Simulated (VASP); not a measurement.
A run of VASP 6.6.1 is set up as follows.

File INCAR:

```
PREC     = Accurate       # precision mode
ENCUT    = 500            # plane-wave cutoff, eV
EDIFF    = 1E-6           # SCF threshold, eV
ISMEAR   = -1             # smearing method
SIGMA    = 0.15           # smearing width, eV
LREAL    = F              # projectors in reciprocal space
LASPH    = T              # aspherical terms in the spheres
NELM     = 120            # most SCF steps
ALGO     = Normal         # electronic algorithm
ISIF     = 2              # what is computed and relaxed
LWAVE    = F              # write WAVECAR
LCHARG   = F              # write CHGCAR
GGA      = PS             # functional
NBANDS   = 54             # bands
GGA_COMPAT= F
```

File KPOINTS:

```
regular mesh
0
Gamma
  4 4 4
```

POSCAR

```
Ag2Cl3
1.0
    6.9601616935     -0.0149067715     -0.0101803527
    3.9692735555      5.7174242849     -0.0101803527
    3.9692735555      2.0709992282      5.3291656279
Ag Cl
4 6
Direct
    0.3416626472      0.3416626472      0.3416626472
    0.1583373528      0.1583373528      0.1583373528
    0.8416626472      0.8416626472      0.8416626472
    0.6583373528      0.6583373528      0.6583373528
    0.0722858236      0.7500000000      0.4277141764
    0.4277141764      0.0722858236      0.7500000000
    0.7500000000      0.4277141764      0.0722858236
    0.2500000000      0.5722858236      0.9277141764
    0.5722858236      0.9277141764      0.2500000000
    0.9277141764      0.2500000000      0.5722858236
```

Potentials or basis: VASP PAW PBE potentials, release 64 (Ag, Cl).

The run is started by

```bash
$ cat potpaw_PBE.64/Ag/POTCAR potpaw_PBE.64/Cl/POTCAR > POTCAR
$ mpirun -np 1 vasp_std > vasp.out
```

(1) Estimate the band gap on the k mesh.

(2) Estimate the pressure.

Results:

(1) zero (bands 43 and 44 overlap by 0.57 eV).

(2) 1.9 GPa.

Caveat: the PAW data sets were made with another functional, which shifts forces and pressure a little.

Time and hardware: the PBEsol single point behind this (10 atoms in its input) took 3.4 min of wall time on one MPI rank of Intel Xeon 8481C. The host was shared, so the time is rough.
